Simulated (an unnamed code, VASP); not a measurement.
# Two plane-wave programs on LuSc

```
CELL_PARAMETERS angstrom
3.41695 0.00000 0.00000
-1.70848 2.95917 0.00000
0.00000 0.00000 5.30308
ATOMIC_POSITIONS crystal
Lu 0.66667 0.33333 0.00000
Sc 0.00000 0.00000 0.50000
```

Alike in both runs: task relaxation of cell and atoms; functional PBE; k mesh 18 × 18 × 8; occupations gaussian, width 0.1 eV; no spin polarisation.

|  | VASP | unnamed code |
| --- | --- | --- |
| version | VASP 6.6.1 | unnamed code |
| potentials or method | VASP PAW PBE potentials, release 64 (Lu, Sc_sv) | scalar-relativistic, plane waves, PAW |
| plane-wave cutoff (eV) | 600 | 420 |
| valence electrons in the cell | 36 | 36 |

|  | VASP | unnamed code | unnamed code less VASP |
| --- | --- | --- | --- |
| gap on the k mesh at the Fermi level, each at its own relaxed structure (eV) | none | none | - |
| relaxed volume (Å³/atom) | 26.94 | 26.85 | -0.091 |
| relaxed length of the cell vector where the two differ most in proportion (Å) | 5.311 | 5.304 | -0.0065 |

A gap of «none» marks a metal or a gap that the smearing closes.

Spin-orbit coupling is off throughout.

Cost of the runs:

- unnamed code: 70 s of wall time on 1 thread of an Intel Xeon at 2.7 GHz, started by `dft run input.yaml --threads 1 --pin off --max-ram 2560MiB --backend cpu --events-out ev --progress --plain --runs-dir out`.

Each time is that of a single run on a host shared with other jobs, which can slow it. The unnamed code's time covers its whole relaxation, of 3 steps. The unnamed code was a development build.
